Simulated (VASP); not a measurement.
A run of VASP 6.6.1 is set up as follows.

POSCAR

```
PbSe
1.0
    0.0000000000      3.0887022202      3.0887022202
    3.0887022202      0.0000000000      3.0887022202
    3.0887022202      3.0887022202      0.0000000000
Pb Se
1 1
Direct
    0.0000000000      0.0000000000      0.0000000000
    0.5000000000      0.5000000000      0.5000000000
```

The input INCAR.step1:

```
ALGO = Normal
EDIFF = 1E-5
ENCUT = 400
GGA = PE
GGA_COMPAT = False
ISIF = 2
ISMEAR = 0
LASPH = True
LCHARG = False
LREAL = False
LWAVE = True
NBANDS = 17
NELM = 120
PREC = Accurate
SIGMA = 0.01
```

INCAR.step2

```
ALGO = Normal
EDIFF = 1E-6
ENCUT = 400
GGA = PE
GGA_COMPAT = False
HFSCREEN = 0.2079
ISIF = 2
ISMEAR = 0
ISTART = 1
LASPH = True
LCHARG = False
LHFCALC = True
LREAL = False
LWAVE = False
NBANDS = 17
NELM = 120
PREC = Accurate
PRECFOCK = Normal
SIGMA = 0.01
```

The input KPOINTS:

```
k-points
0
Gamma
  6 6 6
```

Potentials or basis: VASP PAW PBE potentials, release 64 (Pb_d, Se).

Launch:

```console
$ cat potpaw_PBE.64/Pb_d/POTCAR potpaw_PBE.64/Se/POTCAR > POTCAR
$ cp INCAR.step1 INCAR
$ mpirun -np 1 vasp_std > vasp.out
$ cp INCAR.step2 INCAR
$ mpirun -np 1 vasp_std > vasp.out
```

**Question.** What does it give for the pressure?

**Answer.** -0.3 GPa.

**Question.** Estimate the band gap on the k mesh.

**Answer.** 0.80 eV.

Caveat: the PAW data sets were made with another functional, which shifts forces and pressure a little; spin-orbit coupling is left out, which moves the levels of the heavy elements. A k mesh can miss the band edges.

The HSE06 single point behind this (2 atoms in its input) needed 99 min of wall time on one MPI rank of Intel Xeon 8259CL. The host was shared, so the time is rough.
